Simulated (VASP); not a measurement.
Set up this calculation in VASP 6.6.1, as the native input.

```
Task                   : electric field gradients
Functional             : PBE
Potentials or basis    : VASP PAW PBE potentials, release 64 (Ba_sv, O_h)
Cutoff                 : 1000 eV
k mesh                 : 9 × 9 × 9
Occupations            : fermi-dirac, width 0.02 eV
Spin                   : no spin polarisation
Dipole correction      : no
Further INCAR settings : ALGO = Normal; EDIFF = 1e-08; NBANDS = 15
```

The structure of BaO lies in POSCAR:

```
BaO
1.0
    0.0000000000      2.7950899812      2.7950899812
    2.7950899812      0.0000000000      2.7950899812
    2.7950899812      2.7950899812      0.0000000000
Ba O
1 1
Direct
    0.0000000000      0.0000000000      0.0000000000
    0.5000000000      0.5000000000      0.5000000000
```

The input as run:

INCAR

```
PREC     = Accurate       # precision mode
ENCUT    = 1000           # plane-wave cutoff, eV
EDIFF    = 1E-8           # SCF threshold, eV
ISMEAR   = -1             # smearing method
SIGMA    = 0.02           # smearing width, eV
LREAL    = F              # projectors in reciprocal space
LASPH    = T              # aspherical terms in the spheres
NELM     = 120            # most SCF steps
ALGO     = Normal         # electronic algorithm
ISIF     = 2              # what is computed and relaxed
LWAVE    = F              # write WAVECAR
LCHARG   = F              # write CHGCAR
GGA      = PE             # functional
LEFG     = T            
NBANDS   = 15             # bands
GGA_COMPAT= F
```

KPOINTS

```
regular mesh
0
Gamma
  9 9 9
```

Potentials or basis: VASP PAW PBE potentials, release 64 (Ba_sv, O_h).

The run is started by

```bash
$ cat potpaw_PBE.64/Ba_sv/POTCAR potpaw_PBE.64/O_h/POTCAR > POTCAR
$ mpirun -np 1 vasp_std > vasp.out
```

Results of the run:

```json
{"Pressure": "1.0 GPa", "Band gap on the k mesh": "2.15 eV (least direct gap 2.25 eV)", "Largest electric field gradient by atom": "under 0.05 V/Å² on every atom"}
```

Caveat: spin-orbit coupling is left out, which moves the levels of the heavy elements; an odd mesh through Γ misses points on the zone boundary, where band edges can lie.

It took 67 s on 1 thread of AMD EPYC 7R13 Processor (Zen 3), with other jobs on the host, peak memory 0.24 GiB.
